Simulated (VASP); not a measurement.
# TiSi12O24 (a cell with a defect) in VASP: a series of runs, part 2 of 2

VASP 6.6.1. Earlier steps stand in the parts before.

## (3) Single point, PBE

INCAR

```
PREC = Accurate ; ENCUT = 520
EDIFF = 1E-6 ; ISMEAR = -1
SIGMA = 0.02 ; LREAL = Auto
LASPH = True ; NELM = 120
ALGO = Normal ; ISIF = 2
LWAVE = False ; LCHARG = False
GGA = PE ; NBANDS = 126
GGA_COMPAT = False
```

KPOINTS

```
regular mesh
0
Gamma
  2 2 1
```

POSCAR

```
TiSi12O24
1.0
   -2.4557500000      4.2534840000      5.4038000000
    4.9115000000      0.0000000000      5.4038000000
    4.9115000000      8.5069680000      0.0000000000
Si O Ti
12 24 1
Direct
    0.8671695032      0.3099197673      0.0579376098
    0.6387783681      0.1905911497      0.9085384395
    0.2543340189      0.2081708850      0.1395776168
    0.8254189225      0.3353588635      0.5852738391
    0.6335627486      0.1824222989      0.4056179576
    0.2408269499      0.2508648226      0.6298585374
    0.3724762911      0.7671561897      0.3193676120
    0.1025834568      0.7254177646      0.1692071614
    0.7853258120      0.7519522146      0.3841471161
    0.3475539980      0.8251664950      0.8339891052
    0.1591931308      0.6738563899      0.6643965941
    0.7549028146      0.7571231671      0.8853047239
    0.0992924652      0.2044226982      0.0528556224
    0.1809629365      0.8363456241      0.9891563063
    0.1322137543      0.3349358442      0.2608813048
    0.4301366894      0.2998612750      1.0046728134
    0.3137632290      0.6535651325      0.2295359669
    0.3660639925     -0.0043174437      0.2249275729
    0.0470753032      0.2109270285      0.6068341801
    0.2245832971      0.7633161440      0.4856993160
    0.1677150660      0.4371106123      0.7053691339
    0.4067755195      0.3020188474      0.4706731983
    0.3074660663      0.7007786874      0.7425583364
    0.3484106594      0.0546997444      0.7376397601
    0.6113520476      0.6863891715      0.3266621959
    0.7022716456      0.2823721236      0.2227111694
    0.6351062575      0.9475981357      0.4557603479
    0.9521774406      0.8935105938      0.2688167501
    0.7839904770      0.2637622155      0.4570602652
    0.8051209556      0.5757093860      0.5456298763
    0.5705573016      0.7108307956      0.8585305183
    0.6490577474      0.2733549992      0.7323535549
    0.6793543868      0.9472433777      0.9568379692
    0.9304462204      0.7903115797      0.7321889407
    0.8190862694      0.2472794362      0.9353212165
    0.8416307572      0.5598258104      0.0134977633
    0.8833012756      0.4954164786      0.2378338742
```

Potentials or basis: VASP PAW PBE potentials, release 64 (Si, O, Ti_sv).

Started as:

```bash
$ cat potpaw_PBE.64/Si/POTCAR potpaw_PBE.64/O/POTCAR potpaw_PBE.64/Ti_sv/POTCAR > POTCAR
$ mpirun -np 1 vasp_std > vasp.out
```

Wall time 6.4 min (1 thread of Oxide Virtual Turin-like, shared host); peak memory 0.55 GiB.

Results (log left out):

| Item | Value |
| --- | --- |
| Free energy | -287.1873 eV |
| Pressure | 4.2 GPa |
| Largest force | 0.088 eV/Å |
| Band gap on the k mesh | 1.10 eV |

Forces in eV/Å, atoms in the order of the input:
```
Si  -0.015 -0.022  0.015
Si  -0.006 -0.013  0.009
Si  -0.057 -0.010  0.028
Si  -0.031 -0.015 -0.027
Si   0.011 -0.027  0.020
Si   0.005  0.009 -0.008
Si   0.006  0.038  0.014
Si  -0.077 -0.025 -0.034
Si   0.006  0.007 -0.051
Si  -0.029  0.001  0.015
Si  -0.001 -0.020  0.017
Si  -0.006  0.037 -0.005
O    0.005  0.023  0.013
O    0.010  0.016 -0.010
O    0.032  0.057  0.019
O    0.015  0.009 -0.013
O   -0.009 -0.027 -0.014
O    0.018 -0.016 -0.011
O    0.008  0.005  0.008
O   -0.016  0.013  0.013
O   -0.001 -0.002 -0.003
O    0.007  0.001  0.006
O    0.021  0.005 -0.011
O   -0.003 -0.003 -0.025
O    0.008  0.005 -0.003
O    0.010  0.026  0.014
O   -0.032  0.003 -0.019
O    0.056 -0.005  0.032
O    0.010  0.006 -0.012
O    0.013  0.001  0.020
O    0.009 -0.016 -0.011
O   -0.011  0.005  0.000
O    0.011 -0.013  0.007
O   -0.011  0.005  0.003
O    0.000 -0.013 -0.019
O    0.002 -0.019 -0.001
Ti   0.039 -0.025  0.021
```

Stress tensor (GPa, compression positive):
```
 4.37  0.01  0.42
 0.01  4.30 -0.94
 0.42 -0.94  3.79
```

Levels at points of the mesh, in eV from the valence-band top:
| k point | band 99 | band 100 | band 101 | band 102 | band 103 | band 104 | band 105 | band 106 |
| --- | --- | --- | --- | --- | --- | --- | --- | --- |
| (0.00, 0.00, 0.00) | -3.81 | -3.62 | -1.63 | 0.00 | 1.11 | 1.31 | 1.62 | 2.28 |
| (0.50, 0.00, 0.00) | -3.82 | -3.60 | -1.52 | -0.06 | 1.11 | 1.29 | 1.75 | 2.76 |
| (0.00, 0.50, 0.00) | -3.80 | -3.63 | -1.50 | -0.05 | 1.12 | 1.31 | 1.71 | 2.77 |
| (0.50, 0.50, 0.00) | -3.81 | -3.58 | -1.44 | -0.07 | 1.10 | 1.34 | 1.74 | 2.83 |

Caveat: the k points lie up to 0.70 Å⁻¹ apart.

## (4) Single point, PBE

INCAR

```
PREC = Accurate ; ENCUT = 520
EDIFF = 1E-6 ; ISMEAR = -1
SIGMA = 0.02 ; LREAL = Auto
LASPH = T ; NELM = 120
ALGO = Normal ; ISIF = 2
LWAVE = F ; LCHARG = F
GGA = PE ; NBANDS = 126
GGA_COMPAT = F
```

KPOINTS

```
Automatic mesh
0
Gamma
  2 2 1
```

POSCAR

```
TiSi12O24
1.0
   -2.4557500000      4.2534840000      5.4038000000
    4.9115000000      0.0000000000      5.4038000000
    4.9115000000      8.5069680000      0.0000000000
Si O Ti
12 24 1
Direct
    0.8755690517      0.2955825453      0.0651990283
    0.6426193599      0.1761518752      0.9114096626
    0.2584949176      0.2204528598      0.1426168529
    0.8313545945      0.3278246868      0.5888600420
    0.6389335779      0.1756010089      0.4107060529
    0.2403896583      0.2461720205      0.6369614221
    0.3672505835      0.7994724632      0.3201340970
    0.1085557444      0.7188240624      0.1648484957
    0.7800218727      0.7432125179      0.3904801857
    0.3455949102      0.8152872468      0.8255651813
    0.1486619673      0.6800680005      0.6553469698
    0.7492666771      0.7457988323      0.8856472926
    0.1048062223      0.1719303335      0.0737624040
    0.1737550902      0.7822862141      0.9795598742
    0.1682389600      0.3966757297      0.2292267087
    0.4287640611      0.2908125331      0.9953361675
    0.3207149820      0.7250402273      0.1995229035
    0.3622858970      0.0368369425      0.2613851061
    0.0525931837      0.2006800684      0.6091913987
    0.1933086124      0.7644786854      0.4756238545
    0.1625036497      0.4404712939      0.7042456638
    0.4112095199      0.2891315364      0.4791795251
    0.3151537928      0.7213053656      0.7089165476
    0.3334295620      0.0543958572      0.7561055470
    0.5969964212      0.6925124429      0.3418122972
    0.7024798190      0.2775288785      0.2284611073
    0.6573902062      0.9384349539      0.4697782190
    0.9327568005      0.8809652100      0.2563599479
    0.7929753221      0.2639757124      0.4553450954
    0.8159729081      0.5663928346      0.5483831949
    0.5686388792      0.7027340436      0.8505938456
    0.6563030396      0.2628594017      0.7344555101
    0.6688478881      0.9346039421      0.9602803501
    0.9240914372      0.7917263207      0.7331596707
    0.8198610832      0.2270064915      0.9476425679
    0.8426865189      0.5469570652      0.0089330740
    0.8891254810      0.4809135656      0.2420099608
```

Started as:

```bash
$ cat potpaw_PBE.64/Si/POTCAR potpaw_PBE.64/O/POTCAR potpaw_PBE.64/Ti_sv/POTCAR > POTCAR
$ mpirun -np 1 vasp_std > vasp.out
```

It took 7.3 min on 1 thread of Oxide Virtual Turin-like, shared host; peak memory 0.54 GiB.

The run converged. Its results:

* Free energy: -286.3554 eV
* Pressure: 3.5 GPa
* Largest force: 1.282 eV/Å
* Band gap on the k mesh: 0.92 eV

Forces in eV/Å, atoms in the order of the input:
```
Si   0.205 -0.044 -0.100
Si  -0.180  0.016  0.101
Si  -0.370  0.065  0.240
Si  -0.036 -0.081  0.088
Si  -0.032  0.081  0.043
Si  -0.044  0.024  0.039
Si  -0.232 -0.107 -0.315
Si   0.371 -0.381 -0.455
Si  -0.129 -0.058  0.105
Si  -0.090  0.060  0.046
Si  -0.038  0.061  0.016
Si  -0.011  0.066  0.057
O    0.408  0.126  0.307
O    0.121 -0.065  0.112
O   -0.312 -0.031 -0.820
O   -0.126  0.012  0.216
O   -0.184 -0.055 -0.577
O   -0.268 -0.194 -0.275
O   -0.016 -0.032  0.097
O   -0.058  0.118  0.016
O   -0.019  0.078  0.023
O    0.039  0.019  0.086
O    0.006  0.082 -0.011
O   -0.038  0.026  0.050
O   -0.198 -0.155  0.082
O    0.062 -0.054 -0.027
O    0.095 -0.094 -0.231
O    0.885  0.087  0.924
O   -0.059  0.055  0.023
O    0.167  0.016  0.024
O    0.008  0.072 -0.025
O   -0.101  0.050  0.051
O   -0.026  0.077 -0.016
O   -0.029  0.065  0.002
O   -0.159  0.112 -0.021
O   -0.029  0.085 -0.008
Ti   0.419 -0.101  0.133
```

Stress tensor (GPa, compression positive):
```
 5.30  0.18  0.23
 0.18  2.69 -2.06
 0.23 -2.06  2.60
```

Levels at points of the mesh, in eV from the valence-band top:
| k point | band 99 | band 100 | band 101 | band 102 | band 103 | band 104 | band 105 | band 106 |
| --- | --- | --- | --- | --- | --- | --- | --- | --- |
| (0.00, 0.00, 0.00) | -4.28 | -4.20 | -1.00 | 0.00 | 0.92 | 1.06 | 1.41 | 1.89 |
| (0.50, 0.00, 0.00) | -4.29 | -4.19 | -0.88 | -0.07 | 0.92 | 1.05 | 1.62 | 2.47 |
| (0.00, 0.50, 0.00) | -4.22 | -4.13 | -0.85 | -0.03 | 0.94 | 1.07 | 1.59 | 2.18 |
| (0.50, 0.50, 0.00) | -4.24 | -4.16 | -0.84 | -0.02 | 0.94 | 1.07 | 1.63 | 2.39 |

Caveat: the k points lie up to 0.70 Å⁻¹ apart.
